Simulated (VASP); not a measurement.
# PtS2 (P-3m1) in VASP: further runs

PtS2 is run at these levels: PBE+D4, PBE+D3(BJ); tasks: single point.

All numbers are computed with VASP 6.6.1; they aren't measurements. Logs are shortened: lines on timing, memory, paths and dates and some standing lists are left out, and cuts for length are marked.

**1. The cell of the first run**

Symmetry: P-3m1, No. 164, trigonal system. The conventional cell has a = 3.584 Å, b = 3.584 Å, c = 4.682 Å, α = 90.00°, β = 90.00°, γ = 120.00°. Pt (site symmetry -3m) has 6 S at 2.40 Å within 3.2 Å. S (site symmetry 3m) has 3 Pt at 2.40 Å and 6 S at 3.07 to 3.18 Å within 3.2 Å.

**2. Single point, PBE+D4**

File INCAR:

```
  ALGO = Normal
  EDIFF = 1E-6
  ENCUT = 520
  GGA = PE
  ISIF = 2
  ISMEAR = -1
  IVDW = 13
  LASPH = T
  LCHARG = T
  LELF = T
  LREAL = F
  LVHAR = T
  LWAVE = F
  NBANDS = 18
  NELM = 80
  PREC = Accurate
  SIGMA = 0.05
```

File KPOINTS:

```
k-points
0
Gamma
  9 9 5
```

File POSCAR:

```
PtS2
1.0
    3.5840028550      0.0000000000      0.0000000000
   -1.7920014275      3.1038375196      0.0000000000
    0.0000000000      0.0000000000      4.6816528158
Pt S
1 2
Direct
    0.0000000000      0.0000000000      0.0000000000
    0.6666666667      0.3333333333      0.7420642175
    0.3333333333      0.6666666667      0.2579357825
```

Potentials or basis: VASP PAW PBE potentials, release 64 (Pt, S).

On the command line:

```
$ cat potpaw_PBE.64/Pt/POTCAR potpaw_PBE.64/S/POTCAR > POTCAR
$ mpirun -np 1 vasp_std > vasp.out
```

OUTCAR:

```text
EDIFF = 1E-6
   ENCUT = 520
   GGA = PE
   ISIF = 2
   ISMEAR = -1
   IVDW = 13
   LASPH = T
   LREAL = F
   NELM = 80
   PREC = Accurate

 ion  position               nearest neighbor table
   1  0.000  0.000  0.000-   2 2.40   3 2.40   3 2.40   2 2.40   2 2.40   3 2.40
   2  0.667  0.333  0.742-   1 2.40   1 2.40   1 2.40
   3  0.333  0.667  0.258-   1 2.40   1 2.40   1 2.40

  LATTYP: Found a hexagonal cell.
 ALAT       =     3.5840028550
 C/A-ratio  =     1.3062636960

  Lattice vectors:

 A1 = (   3.5840028550,   0.0000000000,   0.0000000000)
 A2 = (  -1.7920014275,   3.1038375196,   0.0000000000)
 A3 = (   0.0000000000,   0.0000000000,   4.6816528158)

Analysis of symmetry for initial positions (statically):
=====================================================================
 Subroutine PRICEL returns:
 Original cell was already a primitive cell.

 Routine SETGRP: Setting up the symmetry group for a
 hexagonal supercell.

 Subroutine GETGRP returns: Found 12 space group operations
 (whereof 12 operations were pure point group operations)
 out of a pool of 24 trial point group operations.

The static configuration has the point symmetry D_3d.

Analysis of symmetry for dynamics (positions and initial velocities):
=====================================================================
 Subroutine PRICEL returns:
 Original cell was already a primitive cell.

 Routine SETGRP: Setting up the symmetry group for a
 hexagonal supercell.

 Subroutine GETGRP returns: Found 12 space group operations
 (whereof 12 operations were pure point group operations)
 out of a pool of 24 trial point group operations.

The dynamic configuration has the point symmetry D_3d.

 Subroutine INISYM returns: Found 12 space group operations
 (whereof 12 operations are pure point group operations),
 and found     1 'primitive' translations

----------------------------------------------------------------------------------------

                                     Primitive cell

  volume of cell :      52.0795

  direct lattice vectors                    reciprocal lattice vectors
     3.584002855  0.000000000  0.000000000     0.279017635  0.161090907  0.000000000
    -1.792001428  3.103837520  0.000000000     0.000000000  0.322181813  0.000000000
     0.000000000  0.000000000  4.681652816     0.000000000  0.000000000  0.213599778

  length of vectors
     3.584002855  3.584002855  4.681652816     0.322181813  0.322181813  0.213599778

  position of ions in fractional coordinates (direct lattice)
     0.000000000  0.000000000  0.000000000
     0.666666667  0.333333333  0.742064218
     0.333333333  0.666666667  0.257935782

  ion indices of the primitive-cell ions
   primitive index   ion index
                 1           1
                 2           2
                 3           3

----------------------------------------------------------------------------------------

 KPOINTS: k-points

Automatic generation of k-mesh.
 Grid dimensions read from file:
 generate k-points for:    9    9    5

 Generating k-lattice:

  Cartesian coordinates                     Fractional coordinates (reciprocal lattice)
     0.031001959  0.017898990  0.000000000     0.111111111  0.000000000  0.000000000
     0.000000000  0.035797979  0.000000000     0.000000000  0.111111111  0.000000000
     0.000000000  0.000000000  0.042719956     0.000000000  0.000000000  0.200000000

  Length of vectors
     0.035797979  0.035797979  0.042719956

  Shift w.r.t. Gamma in fractional coordinates (k-lattice)
     0.000000000  0.000000000  0.000000000

 Subroutine IBZKPT returns following result:
 ===========================================

 Found     50 irreducible k-points:

 Following reciprocal coordinates:
            Coordinates               Weight
  0.000000  0.000000  0.000000      1.000000
  0.111111  0.000000  0.000000      6.000000
  0.222222  0.000000  0.000000      6.000000
  0.333333  0.000000  0.000000      6.000000
  0.444444  0.000000  0.000000      6.000000
  0.111111  0.111111  0.000000      6.000000
[... 16 lines left out ...]
  0.222222  0.111111  0.200000     12.000000
 -0.111111  0.333333  0.200000     12.000000
 [... further k-points ...]
   k-points           NKPTS =     50   k-points in BZ     NKDIM =     50   number of bands    NBANDS=     18
   number of dos      NEDOS =    301   number of ions     NIONS =      3
   total plane-waves  NPLWV =  28224
   dimension x,y,z NGX =    28 NGY =   28 NGZ =   36
   dimension x,y,z NGXF=    56 NGYF=   56 NGZF=   72
   ions per type =               1   2
   NGX,Y,Z   is equivalent  to a cutoff of  12.99, 12.99, 12.78 a.u.
   NGXF,Y,Z  is equivalent  to a cutoff of  25.98, 25.98, 25.57 a.u.
 SYSTEM =  unknown system
   PREC   = accura    normal or accurate (medium, high low for compatibility)
   ISTART =      0    job   : 0-new  1-cont  2-samecut
   ICHARG =      2    charge: 1-file 2-atom 10-const
   ISPIN  =      1    spin polarized calculation?
   LNONCOLLINEAR =      F non collinear calculations
   LSORBIT =      F    spin-orbit coupling
   LASPH  =      T    aspherical Exc in radial PAW
   ENCUT  =  520.0 eV  38.22 Ry    6.18 a.u.   6.66  6.66  8.70*2*pi/ulx,y,z
   NELM   =     80;   NELMIN=  2; NELMDL= -5     # of ELM steps
   EDIFF  = 0.1E-05   stopping-criterion for ELM
   LREAL  =      F    real-space projection
   EDIFFG = 0.1E-04   stopping-criterion for IOM
   NSW    =      0    number of steps for IOM
   IBRION =     -1    ionic relax: 0-MD 1-quasi-New 2-CG
   NFREE  =      0    steps in history (QN), initial steepest desc. (CG)
   ISIF   =      2    stress and relaxation
   ISYM   =      2    0-nonsym 1-usesym 2-fastsym
   POTIM  = 0.5000    time-step for ionic-motion
   TEBEG  =    0.0;   TEEND  =   0.0 temperature during run
   PSTRESS=    0.0 pullay stress
   NELECT =      22.0000    total number of electrons
   NUPDOWN=      -1.0000    fix difference up-down
   EMIN   =  10.00;   EMAX   =-10.00  energy-range for DOS
   EFERMI =   0.00;   METHOD = LEGACY
   ISMEAR =    -1;   SIGMA  =   0.05  broadening in eV -4-tet -1-fermi 0-gaus
   EFERMI_NEDOS =   21; number of points for ismear=-14 and -15
   IALGO  =     38    algorithm
   IMIX   =      4    mixing-type and parameters
     AMIX     =   0.40;   BMIX     =  1.00
[... 24 lines left out ...]
  free energy    TOTEN  =       -15.32275059 eV

  energy without entropy =      -15.32172652  energy(sigma->0) =      -15.32223855

 E-fermi :   7.8918     XC(G=0): -11.0164

 val. band max:        7.6105206366   @ k =   0.0000   0.1111   0.2000
 cond. band min:       7.9174630395   @ k =   0.0000   0.0000   0.0000
 fundamental gap:      0.3069424029
 Fermi energy:         7.8918273204

 k-point     1 :       0.0000    0.0000    0.0000
  band No.  band energies     occupation
      1      -8.0248      2.00000
      2      -4.6401      2.00000
      3       0.2978      2.00000
      4       0.8427      2.00000
      5       0.8427      2.00000
      6       3.6750      2.00000
[... 10 lines left out ...]
     17      15.2951      0.00000
     18      20.2485      0.00000

 k-point     2 :       0.1111    0.0000    0.0000
  band No.  band energies     occupation
      1      -7.8717      2.00000
      2      -4.7485      2.00000
      3       0.4683      2.00000
      4       0.9441      2.00000
      5       1.0093      2.00000
      6       3.4414      2.00000
[... 10 lines left out ...]
     17      15.7381      0.00000
     18      18.3431      0.00000

 k-point     3 :       0.2222    0.0000    0.0000
  band No.  band energies     occupation
      1      -7.4396      2.00000
      2      -5.0143      2.00000
      3       0.9189      2.00000
      4       1.2052      2.00000
      5       1.4478      2.00000
      6       2.6266      2.00000
[... 10 lines left out ...]
     17      16.4573      0.00000
     18      16.7960      0.00000

 k-point     4 :       0.3333    0.0000    0.0000
  band No.  band energies     occupation
      1      -6.8205      2.00000
      2      -5.3373      2.00000
      3       1.0272      2.00000
      4       1.4844      2.00000
      5       1.7305      2.00000
      6       2.3826      2.00000
[... 10 lines left out ...]
     17      15.8379      0.00000
     18      16.6952      0.00000

 k-point     5 :       0.4444    0.0000    0.0000
  band No.  band energies     occupation
      1      -6.1847      2.00000
      2      -5.6968      2.00000
      3       0.3115      2.00000
      4       1.6218      2.00000
      5       2.1368      2.00000
      6       3.3161      2.00000
[... 10 lines left out ...]
     17      15.5576      0.00000
     18      18.2964      0.00000

 k-point     6 :       0.1111    0.1111    0.0000
  band No.  band energies     occupation
      1      -7.5788      2.00000
      2      -4.9329      2.00000
      3       0.7750      2.00000
      4       1.1518      2.00000
      5       1.2890      2.00000
      6       3.0850      2.00000
[... 10 lines left out ...]
     17      16.6021      0.00000
     18      16.9386      0.00000

 k-point     7 :       0.2222    0.1111    0.0000
  band No.  band energies     occupation
      1      -7.0511      2.00000
      2      -5.2120      2.00000
      3       1.2013      2.00000
      4       1.4221      2.00000
      5       1.7247      2.00000
      6       2.1903      2.00000
[... 10 lines left out ...]
     17      16.0298      0.00000
     18      17.0007      0.00000

 k-point     8 :       0.3333    0.1111    0.0000
  band No.  band energies     occupation
      1      -6.4236      2.00000
      2      -5.5159      2.00000
      3       0.7100      2.00000
      4       1.4550      2.00000
      5       2.1154      2.00000
      6       2.5468      2.00000
[... 10 lines left out ...]
     17      16.6433      0.00000
     18      16.9248      0.00000
[... 229 lines left out ...]
     17      16.6221      0.00000
     18      18.3515      0.00000

 k-point    20 :       0.4444    0.0000    0.2000
  band No.  band energies     occupation
      1      -5.9582      2.00000
      2      -5.9036      2.00000
      3       0.2866      2.00000
      4       1.5536      2.00000
      5       2.1521      2.00000
      6       2.8494      2.00000
[... 10 lines left out ...]
     17      16.8678      0.00000
     18      17.6190      0.00000

 k-point    21 :       0.0000    0.4444    0.2000
  band No.  band energies     occupation
      1      -6.2701      2.00000
      2      -5.5162      2.00000
      3       0.0657      2.00000
      4       1.4869      2.00000
      5       1.5996      2.00000
      6       3.4304      2.00000
[... 10 lines left out ...]
     17      17.2723      0.00000
     18      17.8497      0.00000

 k-point    22 :       0.1111    0.1111    0.2000
  band No.  band energies     occupation
      1      -7.4089      2.00000
      2      -5.2542      2.00000
      3       0.6528      2.00000
      4       1.1207      2.00000
      5       1.7955      2.00000
      6       2.9290      2.00000
[... 10 lines left out ...]
     17      16.2015      0.00000
     18      16.6316      0.00000

 k-point    23 :       0.2222    0.1111    0.2000
  band No.  band energies     occupation
      1      -6.8799      2.00000
      2      -5.4578      2.00000
      3       0.9956      2.00000
      4       1.3443      2.00000
      5       1.8996      2.00000
      6       2.6335      2.00000
[... 10 lines left out ...]
     17      16.1847      0.00000
     18      17.2450      0.00000

 k-point    24 :      -0.1111    0.3333    0.2000
  band No.  band energies     occupation
      1      -6.9308      2.00000
      2      -5.3475      2.00000
      3       0.7150      2.00000
      4       1.2396      2.00000
      5       1.8095      2.00000
      6       2.4673      2.00000
[... 10 lines left out ...]
     17      16.1047      0.00000
     18      18.0698      0.00000

 [... further k-points ...]

------------------------ aborting loop because EDIFF is reached ----------------------------------------

  DFT-D4 for vdW energy calculation

  Edisp (eV):   -1.38821

  FORCE on cell =-STRESS in cart. coord.  units (eV):
  Direction    XX          YY          ZZ          XY          YZ          ZX
  --------------------------------------------------------------------------------------
  -------------------------------------------------------------------------------------
  Total      -0.16964    -0.16964    -0.09820     0.00000     0.00000     0.00000
  in kB      -5.21876    -5.21876    -3.02101     0.00000     0.00000     0.00000
  external pressure =       -4.49 kB  Pullay stress =        0.00 kB

 VOLUME and BASIS-vectors are now :
 -----------------------------------------------------------------------------
  energy-cutoff  :      520.00
  volume of cell :       52.08
      direct lattice vectors                 reciprocal lattice vectors
     3.584002855  0.000000000  0.000000000     0.279017635  0.161090907  0.000000000
    -1.792001428  3.103837520  0.000000000     0.000000000  0.322181813  0.000000000
     0.000000000  0.000000000  4.681652816     0.000000000  0.000000000  0.213599778

 POSITION                                       TOTAL-FORCE (eV/Angst)
 -----------------------------------------------------------------------------------
      0.00000      0.00000      0.00000        -0.000000      0.000000      0.000000
      1.79200      1.03461      3.47409        -0.000000      0.000000      0.039614
     -0.00000      2.06923      1.20757         0.000000     -0.000000     -0.039614
 -----------------------------------------------------------------------------------
    total drift:                                0.000000     -0.000000     -0.000000

  FREE ENERGIE OF THE ION-ELECTRON SYSTEM (eV)
  ---------------------------------------------------
  free  energy   TOTEN  =       -16.7109593657 eV

  energy  without entropy=      -16.7099352962  energy(sigma->0) =      -16.71044733
```

It took 56 s on 1 thread of AMD EPYC 7R43 (Zen 3), shared host; peak memory 0.16 GiB.

What came out:

```yaml
Free_energy: -16.7110 eV
Pressure: -0.4 GPa
Largest_force: 0.040 eV/Å
Dispersion_energy_per_atom: -0.463 eV
```

Forces on the atoms (eV/Å):
```
Pt   0.000  0.000  0.000
S    0.000  0.000  0.040
S    0.000  0.000 -0.040
```

Stress tensor (GPa, compression positive):
```
-0.52  0.00  0.00
 0.00 -0.52  0.00
 0.00  0.00 -0.30
```

Caveat: spin-orbit coupling is left out, which moves the levels of the heavy elements; pairwise dispersion overbinds metals, which lowers pressure and volume.

**3. Single point, PBE+D3(BJ)**

This run uses another cell than the first one, of 17.58 Å³/atom, 1.012 times its volume.

File INCAR:

```
PREC = Accurate
ENCUT = 520
EDIFF = 1E-6
ISMEAR = -1
SIGMA = 0.05
LREAL = False
LASPH = True
NELM = 100
ALGO = Normal
ISIF = 2
LWAVE = False
LCHARG = True
GGA = PE
IVDW = 12
LELF = True
LVHAR = True
NBANDS = 18
```

File KPOINTS:

```
Automatic mesh
0
Gamma
  9 9 5
```

File POSCAR:

```
PtS2
1.0
    3.5848863069      0.0000000000      0.0000000000
   -1.7924431534      3.1046026114      0.0000000000
    0.0000000000      0.0000000000      4.7376350108
Pt S
1 2
Direct
    0.0000000000      0.0000000000      0.0000000000
    0.6666666667      0.3333333333      0.7449119901
    0.3333333333      0.6666666667      0.2550880099
```

Potentials or basis: VASP PAW PBE potentials, release 64 (Pt, S).

On the command line:

```
$ cat potpaw_PBE.64/Pt/POTCAR potpaw_PBE.64/S/POTCAR > POTCAR
$ mpirun -np 1 vasp_std > vasp.out
```

It took 53 s on 1 thread of AMD EPYC 7R43 (Zen 3), shared host; peak memory 0.18 GiB.

The run converged. Its results:

```yaml
Free_energy: -16.6689 eV
Pressure: -1.1 GPa
Largest_force: 0.041 eV/Å
Band_gap_on_the_k_mesh: 0.24 eV, indirect (least direct gap 0.94 eV)
Dispersion_energy_per_atom: -0.443 eV
```

Forces on the atoms (eV/Å):
```
Pt   0.000  0.000  0.000
S    0.000  0.000  0.041
S    0.000  0.000 -0.041
```

Stress tensor (GPa, compression positive):
```
-1.16  0.00  0.00
 0.00 -1.16  0.00
 0.00  0.00 -0.92
```

Levels at points of the mesh, in eV from the valence-band top:
```tsv
k point	band 8	band 9	band 10	band 11	band 12	band 13	band 14	band 15
(0.00, 0.00, 0.00)	-2.42	-1.54	-1.54	0.00	1.30	1.30	3.79	5.01
```

Caveat: three body term missing; spin-orbit coupling is left out, which moves the levels of the heavy elements.

**4. Single point, PBE+D3(BJ)**

This run uses another cell than the first one, of 18.26 Å³/atom, 1.052 times its volume.

File INCAR:

```
SYSTEM = PtS2
ALGO     = Normal         ! electronic algorithm
EDIFF    = 1E-6           ! SCF threshold, eV
ENCUT    = 520            ! plane-wave cutoff, eV
GGA      = PE             ! functional
ISIF     = 2              ! what is computed and relaxed
ISMEAR   = -1             ! smearing method
IVDW     = 12             ! dispersion correction
LASPH    = .True.         ! aspherical terms in the spheres
LCHARG   = .True.         ! write CHGCAR
LELF     = .True.         ! ELF
LREAL    = .False.        ! projectors in reciprocal space
LVHAR    = .True.       
LWAVE    = .False.        ! write WAVECAR
NBANDS   = 18             ! bands
NELM     = 60             ! most SCF steps
PREC     = Accurate       ! precision mode
SIGMA    = 0.05           ! smearing width, eV
```

File KPOINTS:

```
k-points
0
Gamma
  9 9 5
  0 0 0
```

File POSCAR:

```
PtS2
1.0
    3.5432000000      0.0000000000      0.0000000000
   -1.7716000000      3.0685012107      0.0000000000
    0.0000000000      0.0000000000      5.0388000000
Pt S
1 2
Direct
    0.0000000000      0.0000000000      0.0000000000
    0.6666666667      0.3333333333      0.7730000000
    0.3333333333      0.6666666667      0.2270000000
```

On the command line:

```
$ cat potpaw_PBE.64/Pt/POTCAR potpaw_PBE.64/S/POTCAR > POTCAR
$ mpirun -np 1 vasp_std > vasp.out
```

Run time: 61 s. Hardware: 1 thread of AMD EPYC 7R43 (Zen 3), shared host; peak memory 0.17 GiB.

It converged, with:

* Free energy: -16.5392 eV
* Pressure: 7.2 GPa
* Largest force: 1.246 eV/Å
* Band gap on the k mesh: 1.03 eV, indirect (least direct gap 1.08 eV)
* Dispersion energy per atom: -0.423 eV

Forces on the atoms (eV/Å):
```
Pt   0.000  0.000  0.000
S    0.000  0.000 -1.246
S    0.000  0.000  1.246
```

Stress tensor (GPa, compression positive):
```
7.77 0.00 0.00
0.00 7.77 0.00
0.00 0.00 6.16
```

Levels at points of the mesh, in eV from the valence-band top:
```
           k point  band 9  band 10  band 11  band 12  band 13  band 14
(0.00, 0.00, 0.00)   -1.14    -1.14    -0.12     2.46     2.46     4.80
```

Caveat: three body term missing; spin-orbit coupling is left out, which moves the levels of the heavy elements; forces of over 1 eV/Å act on the atoms, so gaps and moduli don't describe the material at rest. PBE gaps usually lie below the measured ones, often by a third to a half.

**5. Overview**

| level | cell | gap on the mesh (eV) | pressure (GPa) | largest force (eV/Å) |
| --- | --- | --- | --- | --- |
| PBE+D4 | a = 3.584, b = 3.584, c = 4.682 Å, angles 90.0, 90.0, 120.0°, 3 atoms | - | -0.4 | 0.04 |
| PBE+D3(BJ) | a = 3.585, b = 3.585, c = 4.738 Å, angles 90.0, 90.0, 120.0°, 3 atoms | 0.24 | -1.1 | 0.04 |
| PBE+D3(BJ) | a = 3.543, b = 3.543, c = 5.039 Å, angles 90.0, 90.0, 120.0°, 3 atoms | 1.03 | 7.2 | 1.25 |

Alike in all rows: task single point; potentials or basis VASP PAW PBE potentials, release 64 (Pt, S); no spin polarisation; k mesh 9 × 9 × 5; cutoff (eV) 520; smearing fermi-dirac 0.05 eV.

Caveats: spin-orbit coupling is left out, which moves the levels of the heavy elements; three body term missing (some runs); pairwise dispersion overbinds metals, which lowers pressure and volume (some runs); forces of over 1 eV/Å act on the atoms, so gaps and moduli don't describe the material at rest (some runs).

Total energies depend on the potentials used, so only differences within one code and one set of settings carry meaning.
